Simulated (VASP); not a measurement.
A run of VASP 6.6.1:

File POSCAR:

```
Ti
1.0
    2.7597794399      0.0000000000      0.0000000000
    0.0000000000      2.7597794399      0.0000000000
    0.0000000000      0.0000000000      2.7597794399
Ti
1
Direct
    0.0000000000      0.0000000000      0.0000000000
```

The input INCAR.step1:

```
PREC     = Accurate       # precision mode
ENCUT    = 520            # plane-wave cutoff, eV
ISMEAR   = -1             # smearing method
SIGMA    = 0.05           # smearing width, eV
LREAL    = F              # projectors in reciprocal space
LASPH    = T              # aspherical terms in the spheres
NELM     = 150            # most SCF steps
ISPIN    = 2              # spin polarisation
MAGMOM   = 1.271          # initial moments
LMAXMIX  = 4              # l up to which the mixer works
NBANDS   = 16             # bands
GGA      = PE             # functional
ALGO     = Normal         # electronic algorithm
EDIFF    = 1E-4           # SCF threshold, eV
LWAVE    = T              # write WAVECAR
LCHARG   = F              # write CHGCAR
```

Contents of INCAR.step2:

```
PREC     = Accurate       # precision mode
ENCUT    = 520            # plane-wave cutoff, eV
EDIFF    = 1E-6           # SCF threshold, eV
ISMEAR   = -1             # smearing method
SIGMA    = 0.05           # smearing width, eV
LREAL    = F              # projectors in reciprocal space
LASPH    = T              # aspherical terms in the spheres
NELM     = 150            # most SCF steps
ALGO     = Normal         # electronic algorithm
ISIF     = 2              # what is computed and relaxed
LWAVE    = F              # write WAVECAR
LCHARG   = F              # write CHGCAR
ISPIN    = 2              # spin polarisation
MAGMOM   = 1.271          # initial moments
LORBIT   = 11             # projections on sites
LMAXMIX  = 4              # l up to which the mixer works
METAGGA  = R2SCAN         # meta-GGA
LMIXTAU  = T            
NBANDS   = 16             # bands
ISTART   = 1
```

The input KPOINTS:

```
Automatic mesh
0
Gamma
  19 19 19
```

Potentials or basis: VASP PAW PBE potentials, release 64 (Ti_sv).

Command:

```sh
$ cat potpaw_PBE.64/Ti_sv/POTCAR > POTCAR
$ cp INCAR.step1 INCAR
$ mpirun -np 1 vasp_std > vasp.out
$ cp INCAR.step2 INCAR
$ mpirun -np 1 vasp_std > vasp.out
```

Hardware: 1 thread of Intel(R) Xeon(R) Platinum 8488C (Sapphire Rapids), on a shared host.

Task: Estimate the wall time of this run.

Result: Wall time 4.1 min on 1 thread of Intel(R) Xeon(R) Platinum 8488C (Sapphire Rapids), with other jobs on the host, peak memory 0.23 GiB. Counts: k points 220.
